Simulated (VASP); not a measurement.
# Al8B4P9N3 (P1) in VASP: single point with PBEsol

Aim: the single point of Al8B4P9N3 with PBEsol.

Everything below comes from runs of VASP 6.6.1. Logs are shortened: lines on timing, memory, paths and dates and some standing lists are left out, and cuts for length are marked.

### 1 The cell of the first run

The typed cell holds 24 atoms: a = 7.041 Å, b = 6.885 Å, c = 8.346 Å, α = 91.15°, β = 88.90°, γ = 117.61°.

### 2 Single point, PBEsol

Input file INCAR:

```
PREC = Accurate
ENCUT = 520
EDIFF = 1E-6
ISMEAR = 0
SIGMA = 0.1
LREAL = Auto
LASPH = True
NELM = 60
ALGO = Normal
ISIF = 2
LWAVE = False
LCHARG = False
GGA = PS
ISYM = 0
NBANDS = 66
```

Input file KPOINTS:

```
Automatic mesh
0
Gamma
  4 4 3
```

Input file POSCAR:

```
Al8B4P9N3
1.0
   -5.0927641437     -4.8608861146      0.1165305814
   -0.0439637260      4.7864456415      4.9491363397
   -4.8562409718      4.7389926998     -4.8588495948
B N Al P
4 3 8 9
Direct
    0.5608542960      0.0428359201      0.0057327746
    0.6636238773      0.3257958645      0.3608869952
    0.5202356107      0.4983788340      0.0137389567
    0.8863349912      0.4011648556      0.0133804300
    0.8075098341      0.1784503702      0.9346625021
    0.6632004561      0.3301985955      0.5541168819
    0.0030815828      0.0039008628      0.2269084564
    0.9886463691      0.0184333543     -0.0002596606
    0.8003251256      0.1944262078      0.6958495067
    0.3777697566      0.1904078526      0.6457510212
    0.1490670647      0.2942678972      0.3189463951
    0.8141066294      0.6206658771      0.6422590865
    0.3352965522      0.6768060145      0.6894903205
    0.7177854087      0.8581889915      0.3164266130
    0.1562892749      0.8424130012      0.2786264631
    0.3775559163      0.1882731595      0.9264214627
    0.1451422161      0.3277609199      0.5978230451
    0.5197887784      0.4847283324      0.2538879882
    0.9473664236      0.4626517791      0.2393911980
    0.3823301860      0.7018050511      0.9671650867
    0.8175349496      0.6204916541      0.9232261019
    0.6748565381      0.8501392333      0.5909222171
    0.1632617917      0.8360489433      0.5579939695
    0.5299738231      0.0407505955      0.2416849601
```

Potentials or basis: VASP PAW PBE potentials, release 64 (B, N, Al, P).

Run with:

```bash
$ cat potpaw_PBE.64/B/POTCAR potpaw_PBE.64/N/POTCAR potpaw_PBE.64/Al/POTCAR potpaw_PBE.64/P/POTCAR > POTCAR
$ mpirun -np 1 vasp_std > vasp.out
```

OUTCAR:

```text
PREC = Accurate
   ENCUT = 520
   EDIFF = 1E-6
   ISMEAR = 0
   LREAL = Auto
   LASPH = True
   NELM = 60
   ISIF = 2
   GGA = PS
   ISYM = 0

 ion  position               nearest neighbor table
   1  0.561  0.043  0.006-   5 1.65  24 1.98  16 2.09  20 2.11
   2  0.664  0.326  0.361-   6 1.61  24 1.99  18 2.03  19 2.03
   3  0.520  0.498  0.014-  21 2.00  18 2.01  16 2.02  20 2.09
   4  0.886  0.401  0.013-   5 1.51  19 1.94  21 1.95
   5  0.808  0.178  0.935-   4 1.51   1 1.65   9 2.00   8 2.12
   6  0.663  0.330  0.554-   2 1.61  12 1.92  10 1.93   9 2.03
   7  0.003  0.004  0.227-   8 1.91  14 1.92  11 1.93  15 1.93
   8  0.989  0.018  1.000-   7 1.91   5 2.12  16 2.50  21 2.50  14 3.13  15 3.13  11 3.15
   9  0.800  0.194  0.696-   5 2.00   6 2.03  22 2.27  17 2.30  12 2.93  10 3.00
  10  0.378  0.190  0.646-   6 1.93  17 2.28  23 2.31  16 2.34   9 3.00  12 3.13
  11  0.149  0.294  0.319-   7 1.93  19 2.32  17 2.34  18 2.37  14 3.13  15 3.15   8 3.15
  12  0.814  0.621  0.642-   6 1.92  22 2.26  23 2.31  21 2.35   9 2.93  10 3.13
  13  0.335  0.677  0.689-  22 2.27  17 2.27  23 2.28  20 2.34
  14  0.718  0.858  0.316-   7 1.92  22 2.30  24 2.31  18 2.34  11 3.13   8 3.13  15 3.15
  15  0.156  0.842  0.279-   7 1.93  23 2.33  19 2.35  24 2.35   8 3.13  11 3.15  14 3.15
  16  0.378  0.188  0.926-   3 2.02   1 2.09  10 2.34   8 2.50
  17  0.145  0.328  0.598-  13 2.27  10 2.28   9 2.30  11 2.34
  18  0.520  0.485  0.254-   3 2.01   2 2.03  14 2.34  11 2.37
  19  0.947  0.463  0.239-   4 1.94   2 2.03  11 2.32  15 2.35
  20  0.382  0.702  0.967-   3 2.09   1 2.11  13 2.34
  21  0.818  0.620  0.923-   4 1.95   3 2.00  12 2.35   8 2.50
  22  0.675  0.850  0.591-  12 2.26  13 2.27   9 2.27  14 2.30
  23  0.163  0.836  0.558-  13 2.28  10 2.31  12 2.31  15 2.33
  24  0.530  0.041  0.242-   1 1.98   2 1.99  14 2.31  15 2.35

IMPORTANT INFORMATION: All symmetrisations will be switched off!
NOSYMM: (Re-)initialisation of all symmetry stuff for point group C_1.

----------------------------------------------------------------------------------------

                                     Primitive cell

  volume of cell :     358.4360

  direct lattice vectors                    reciprocal lattice vectors
    -5.092764144 -4.860886115  0.116530581    -0.130317662 -0.067648931  0.064267513
    -0.043963726  4.786445642  4.949136340    -0.064352011  0.070614771  0.133190326
    -4.856240972  4.738992700 -4.858849595    -0.068673225  0.070304494 -0.068603438

  length of vectors
     7.041167504  6.885197542  8.345630448     0.160279082  0.163912447  0.119854768

  position of ions in fractional coordinates (direct lattice)
     0.560854296  0.042835920  0.005732775
     0.663623877  0.325795865  0.360886995
     0.520235611  0.498378834  0.013738957
     0.886334991  0.401164856  0.013380430
     0.807509834  0.178450370  0.934662502
     0.663200456  0.330198596  0.554116882
[... 16 lines left out ...]
     0.163261792  0.836048943  0.557993970
     0.529973823  0.040750596  0.241684960

  ion indices of the primitive-cell ions
   primitive index   ion index
                 1           1
                 2           2
                 3           3
                 4           4
                 5           5
                 6           6
[... 16 lines left out ...]
                23          23
                24          24

----------------------------------------------------------------------------------------

 KPOINTS: Automatic mesh

Automatic generation of k-mesh.
 Grid dimensions read from file:
 generate k-points for:    4    4    3

 Generating k-lattice:

  Cartesian coordinates                     Fractional coordinates (reciprocal lattice)
    -0.032579416 -0.016912233  0.016066878     0.250000000  0.000000000  0.000000000
    -0.016088003  0.017653693  0.033297581     0.000000000  0.250000000 -0.000000000
    -0.022891075  0.023434831 -0.022867813    -0.000000000  0.000000000  0.333333333

  Length of vectors
     0.040069771  0.040978112  0.039951589

  Shift w.r.t. Gamma in fractional coordinates (k-lattice)
     0.000000000  0.000000000  0.000000000

 Subroutine IBZKPT returns following result:
 ===========================================

 Found     26 irreducible k-points:

 Following reciprocal coordinates:
            Coordinates               Weight
  0.000000  0.000000  0.000000      1.000000
  0.250000  0.000000 -0.000000      2.000000
  0.500000  0.000000 -0.000000      1.000000
  0.000000  0.250000 -0.000000      2.000000
  0.250000  0.250000 -0.000000      2.000000
  0.500000  0.250000 -0.000000      2.000000
[... 16 lines left out ...]
 -0.000000 -0.250000  0.333333      2.000000
  0.250000 -0.250000  0.333333      2.000000
 [... further k-points ...]
   k-points           NKPTS =     26   k-points in BZ     NKDIM =     26   number of bands    NBANDS=     66
   number of dos      NEDOS =    301   number of ions     NIONS =     24
   total plane-waves  NPLWV = 186624
   dimension x,y,z NGX =    54 NGY =   54 NGZ =   64
   dimension x,y,z NGXF=   108 NGYF=  108 NGZF=  128
   ions per type =               4   3   8   9
   NGX,Y,Z   is equivalent  to a cutoff of  12.75, 13.04, 12.75 a.u.
   NGXF,Y,Z  is equivalent  to a cutoff of  25.50, 26.08, 25.50 a.u.
 SYSTEM =  unknown system
   PREC   = accura    normal or accurate (medium, high low for compatibility)
   ISTART =      0    job   : 0-new  1-cont  2-samecut
   ICHARG =      2    charge: 1-file 2-atom 10-const
   ISPIN  =      1    spin polarized calculation?
   LNONCOLLINEAR =      F non collinear calculations
   LSORBIT =      F    spin-orbit coupling
   LASPH  =      T    aspherical Exc in radial PAW
   ENCUT  =  520.0 eV  38.22 Ry    6.18 a.u.  13.09 12.80 15.52*2*pi/ulx,y,z
   NELM   =     60;   NELMIN=  2; NELMDL= -5     # of ELM steps
   EDIFF  = 0.1E-05   stopping-criterion for ELM
   LREAL  =      T    real-space projection
   EDIFFG = 0.1E-04   stopping-criterion for IOM
   NSW    =      0    number of steps for IOM
   IBRION =     -1    ionic relax: 0-MD 1-quasi-New 2-CG
   NFREE  =      0    steps in history (QN), initial steepest desc. (CG)
   ISIF   =      2    stress and relaxation
   ISYM   =      0    0-nonsym 1-usesym 2-fastsym
   POTIM  = 0.5000    time-step for ionic-motion
   TEBEG  =    0.0;   TEEND  =   0.0 temperature during run
   PSTRESS=    0.0 pullay stress
   NELECT =      96.0000    total number of electrons
   NUPDOWN=      -1.0000    fix difference up-down
   EMIN   =  10.00;   EMAX   =-10.00  energy-range for DOS
   EFERMI =   0.00;   METHOD = LEGACY
   ISMEAR =     0;   SIGMA  =   0.10  broadening in eV -4-tet -1-fermi 0-gaus
   EFERMI_NEDOS =   21; number of points for ismear=-14 and -15
   IALGO  =     38    algorithm
   IMIX   =      4    mixing-type and parameters
     AMIX     =   0.40;   BMIX     =  1.00
     AMIX_MAG =   1.60;   BMIX_MAG =  1.00
  volume/ion in A,a.u.               =      14.93       100.79
  Fermi-wavevector in a.u.,A,eV,Ry     =   1.055265  1.994161 15.151222  1.113583
  Thomas-Fermi vector in A             =   2.190456
   LORBIT       =      0    0 simple, 1 ext, 2 COOP (PROOUT), +10 PAW based schemes
   GGA     = PS    functional components
   LHFCALC =     F    Hartree Fock is set to
   AEXX    =    0.0000 exact exchange contribution
   IVDW    =     0    specifies the selected vdW correction
   LEPSILON=     F    determine dielectric tensor
   LRPA    =     F    only Hartree local field effects (RPA)
 non-spin polarized calculation
 Gauss-broadening in eV      SIGMA  =   0.10
  energy-cutoff  :      520.00
  volume of cell :      358.44
 maximum number of plane-waves:      9682
 NGX is ok and might be reduce to    54

 number of electron      95.9999995 magnetization

 Free energy of the ion-electron system (eV)
  ---------------------------------------------------
  ext. energy  EPLUGINS =         0.00000000
  ---------------------------------------------------
  free energy    TOTEN  =      -149.07617169 eV

  energy without entropy =     -149.07608430  energy(sigma->0) =     -149.07612799

 E-fermi :   6.5130     XC(G=0): -10.1990

 val. band max:        6.3034845440   @ k =  -0.2500  -0.0000   0.3333
 cond. band min:       6.6966202673   @ k =   0.0000   0.0000   0.0000
 fundamental gap:      0.3931357233
 Fermi energy:         6.5130253725

 k-point     1 :       0.0000    0.0000    0.0000
  band No.  band energies     occupation
      1     -10.4536      2.00000
      2      -9.4547      2.00000
      3      -9.0765      2.00000
      4      -6.5781      2.00000
      5      -5.5425      2.00000
      6      -5.1900      2.00000
[... 52 lines left out ...]
     59       9.5940      0.00000
     60       9.6200      0.00000

 k-point     2 :       0.2500    0.0000   -0.0000
  band No.  band energies     occupation
      1     -10.4460      2.00000
      2      -9.4448      2.00000
      3      -9.0748      2.00000
      4      -6.5588      2.00000
      5      -5.5502      2.00000
      6      -5.4003      2.00000
[... 52 lines left out ...]
     59       9.8933      0.00000
     60      10.0526      0.00000

 k-point     3 :       0.5000    0.0000   -0.0000
  band No.  band energies     occupation
      1     -10.4383      2.00000
      2      -9.4346      2.00000
      3      -9.0733      2.00000
      4      -6.5316      2.00000
      5      -5.6848      2.00000
      6      -5.4176      2.00000
[... 1312 lines left out ...]
     59       9.7640      0.00000
     60       9.9435      0.00000

 k-point    24 :       0.2500   -0.2500    0.3333
  band No.  band energies     occupation
      1     -10.4348      2.00000
      2      -9.4595      2.00000
      3      -9.0709      2.00000
      4      -6.5553      2.00000
      5      -5.6941      2.00000
      6      -5.2129      2.00000
[... 52 lines left out ...]
     59       9.9550      0.00000
     60      10.0423      0.00000

 [... further k-points ...]

 [bands above 60 left out]

------------------------ aborting loop because EDIFF is reached ----------------------------------------

  FORCE on cell =-STRESS in cart. coord.  units (eV):
  Direction    XX          YY          ZZ          XY          YZ          ZX
  --------------------------------------------------------------------------------------
  -------------------------------------------------------------------------------------
  Total        0.0715243      0.1928728      0.1014991     -0.0396877      0.0270635      0.0237212
  in kB        0.3197072      0.8621245      0.4536920     -0.1774004      0.1209714      0.1060319
  external PRESSURE =       0.5451745 kB  Pullay stress =       0.0000000 kB

 VOLUME and BASIS-vectors are now :
 -----------------------------------------------------------------------------
  energy-cutoff  :      520.00
  volume of cell :      358.44
      direct lattice vectors                 reciprocal lattice vectors
    -5.092764144 -4.860886115  0.116530581    -0.130317662 -0.067648931  0.064267513
    -0.043963726  4.786445642  4.949136340    -0.064352011  0.070614771  0.133190326
    -4.856240972  4.738992700 -4.858849595    -0.068673225  0.070304494 -0.068603438

 POSITION                                       TOTAL-FORCE (eV/Angst)
 -----------------------------------------------------------------------------------
     -2.88602     -2.49405      0.24950         0.003592     -0.008510     -0.008317
     -5.14656      0.04384     -0.06376         0.003538     -0.001123     -0.001367
     -2.73807     -0.07823      2.46041         0.003087      0.002815      0.004112
     -4.59651     -2.32481      2.02369        -0.028787      0.019759      0.015023
     -8.65925      1.35829     -3.56411         0.013088     -0.028842     -0.006822
     -6.08297      0.98269     -0.98089        -0.009517      0.007804     -0.007687
[... 16 lines left out ...]
     -3.57796      5.85244      1.44554        -0.000312     -0.005404     -0.001665
     -3.87450     -1.23575     -0.91087         0.006780     -0.001016     -0.003689
 -----------------------------------------------------------------------------------
    total drift:                               -0.003094     -0.002216     -0.002682

  FREE ENERGIE OF THE ION-ELECTRON SYSTEM (eV)
  ---------------------------------------------------
  free  energy   TOTEN  =      -149.0761716900 eV

  energy  without entropy=     -149.0760842969  energy(sigma->0) =     -149.07612799
```

It took 15 min on 1 thread of Intel Xeon Platinum 8488C (Sapphire Rapids), shared host; peak memory 0.67 GiB.

What came out:

- Free energy: -149.0762 eV
- Pressure: 0.1 GPa
- Largest force: 0.038 eV/Å
- Band gap on the k mesh: 0.39 eV (least direct gap 0.41 eV)

Forces on the atoms (eV/Å):
```
B    0.004 -0.009 -0.008
B    0.004 -0.001 -0.001
B    0.003  0.003  0.004
B   -0.029  0.020  0.015
N    0.013 -0.029 -0.007
N   -0.010  0.008 -0.008
N   -0.005  0.005 -0.005
Al   0.009  0.001  0.008
Al  -0.002  0.013 -0.004
Al  -0.001 -0.001  0.001
Al  -0.001 -0.002 -0.003
Al  -0.002  0.000  0.002
Al  -0.010 -0.012 -0.003
Al  -0.003 -0.001 -0.001
Al   0.006  0.019  0.003
P    0.005 -0.002  0.002
P    0.004 -0.004 -0.002
P    0.001  0.007 -0.001
P   -0.001 -0.004  0.010
P    0.006  0.002 -0.007
P    0.005 -0.002  0.005
P   -0.003 -0.006  0.005
P    0.000 -0.005 -0.002
P    0.007 -0.001 -0.004
```

Caveat: semilocal functionals underestimate gaps, and a narrow one can read as zero; the PAW data sets were made with another functional, which shifts forces and pressure a little.
